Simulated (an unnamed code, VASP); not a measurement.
## One calculation of MoH3, two programs

Contents of INCAR:

```
PREC = Accurate
ENCUT = 600
EDIFF = 1E-6
ISMEAR = 0
SIGMA = 0.15
LREAL = F
LASPH = T
NELM = 80
ALGO = Normal
ISIF = 3
LWAVE = F
LCHARG = F
GGA = PE
IBRION = 2
NSW = 36
EDIFFG = -0.08
```

KPOINTS

```
Automatic mesh
0
Gamma
  6 6 3
```

POSCAR

```
MoH3
1.0
    2.8240226500      0.0000000000      0.0000000000
   -1.4120113300      2.4456753600      0.0000000000
    0.0000000000      0.0000000000      6.0817804700
H Mo
3 1
Direct
    0.3333333300      0.6666666700      0.1718330500
    0.3333333300      0.6666666700      0.8281669500
    0.0000000000      0.0000000000      0.0000000000
    0.0000000000      0.0000000000      0.5000000000
```

Input for the unnamed code:

```yaml
crystal:
  lattice:
    - [2.82402265, 0.0, 0.0]
    - [-1.41201133, 2.44567536, 0.0]
    - [0.0, 0.0, 6.08178047]
  atoms:
    - { symbol: H, position: [0.33333333, 0.66666667, 0.17183305] }
    - { symbol: H, position: [0.33333333, 0.66666667, 0.82816695] }
    - { symbol: H, position: [0.0, 0.0, 0.0] }
    - { symbol: Mo, position: [0.0, 0.0, 0.5] }
basis:
  ecutwfc: 420
kpoints:
  mp_grid: { grid: [6, 6, 3] }
hamiltonian:
  xc: pbe
scf:
  occupations: { method: gaussian, width: 0.15 }
  lower_state_search: "off"
output:
  forces: true
  stress: true
  eigenvalues: true
relax:
  adjacent_minimum: "off"
  f_tol: 0.08
  max_steps: 16
  cell: { stress_tol: 0.8 }
```

Alike in both runs: task relaxation of cell and atoms; functional PBE; k mesh 6 × 6 × 3; occupations gaussian, width 0.15 eV; no spin polarisation.

|  | VASP | unnamed code |
| --- | --- | --- |
| version | VASP 6.6.1 | unnamed code |
| potentials or method | VASP PAW PBE potentials, release 64 (H, Mo_sv), cutoff 600 eV | scalar-relativistic, plane waves, PAW |
| valence electrons in the cell | 17 | 17 |

The unnamed code gave:

```
gap on the k mesh at the Fermi level, each at its own relaxed structure (eV) : none
relaxed volume (Å³/atom)                                                     : 6.92
relaxed length of the cell vector where the two differ most in proportion (Å)              : 3.841
```

Question: Which values does VASP return?

Answer: gap on the k mesh at the Fermi level, each at its own relaxed structure (eV): none; relaxed volume (Å³/atom): 6.91; relaxed length of the cell vector where the two differ most in proportion (Å): 3.853.

A gap of «none» marks a metal or a gap that the smearing closes.

The k mesh is coarse, so the values compare programs but aren't converged. Noted on VASP's run: the volume moved by over 15 %.

Cost of the runs:

- unnamed code: 13 s of wall time on 1 thread of an Arm Neoverse V2, started by `dft run input.yaml --threads 1 --pin off --max-ram 2560MiB --backend cpu --events-out ev --progress --plain --runs-dir out`.

Each run was timed once on a host shared with other jobs, which can slow it. The unnamed code's time covers its whole relaxation, of 12 steps. The unnamed code was a development build. These times show the scale of the cost.
